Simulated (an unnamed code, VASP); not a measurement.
Ru16C in VASP and in the unnamed code

```
Ru C
1.0
     5.44534    0.00000    0.00000
    -2.72267    4.71581    0.00000
     0.00000    0.00000    8.57401
Ru C
16 1
Direct
  0.16772 0.33486 0.12211
  0.32242 0.14755 0.36988
  0.14605 0.32397 0.63010
  0.33316 0.16913 0.87783
  0.16528 0.83368 0.11630
  0.32236 0.67673 0.36989
  0.16532 0.83356 0.63321
  0.33312 0.66591 0.87784
  0.66426 0.33451 0.12208
  0.83227 0.16701 0.36671
  0.67509 0.32383 0.63003
  0.83230 0.16693 0.88363
  0.66433 0.83149 0.12210
  0.85138 0.67659 0.36982
  0.67511 0.85308 0.63008
  0.82976 0.66576 0.87783
  0.49877 0.50034 0.49999
```

Alike in both runs: functional PBE; k mesh 4 × 4 × 2; occupations methfessel-paxton of order 1, width 0.1 eV; no spin polarisation.

The unnamed code relaxed the structure, and its values are those at the end. VASP's run is a single point on that final structure, the one shown.

|  | VASP | unnamed code |
| --- | --- | --- |
| version | VASP 6.6.1 | unnamed code |
| potentials or method | VASP PAW PBE potentials, release 64 (Ru_pv, C) | plane-wave PAW DFT |
| plane-wave cutoff (eV) | 520 | 420 |
| valence electrons in the cell | 228 | 260 |

The unnamed code gave:

* rms of the force components (eV/Å): 0.005

Q: Estimate VASP's values.

A: rms of the force components (eV/Å): 0.009.

VASP's potentials hold 228 valence electrons a cell and the unnamed code's 260, so a difference there can come from the potentials and not from the codes.

The k mesh is coarse, so the values compare programs but aren't converged.

How long it took:

- unnamed code: 28 s of wall time on 8 threads of an Intel Xeon Platinum 8259CL (Skylake/Cascade Lake), started by `dft run input.yaml --threads 8 --pin off --max-ram 18841MiB --backend cpu --events-out ev --progress --plain --runs-dir out`.

Each run was timed once on a host shared with other jobs, which can slow it. The unnamed code's time covers its whole relaxation, of 4 steps. The unnamed code was a development build.
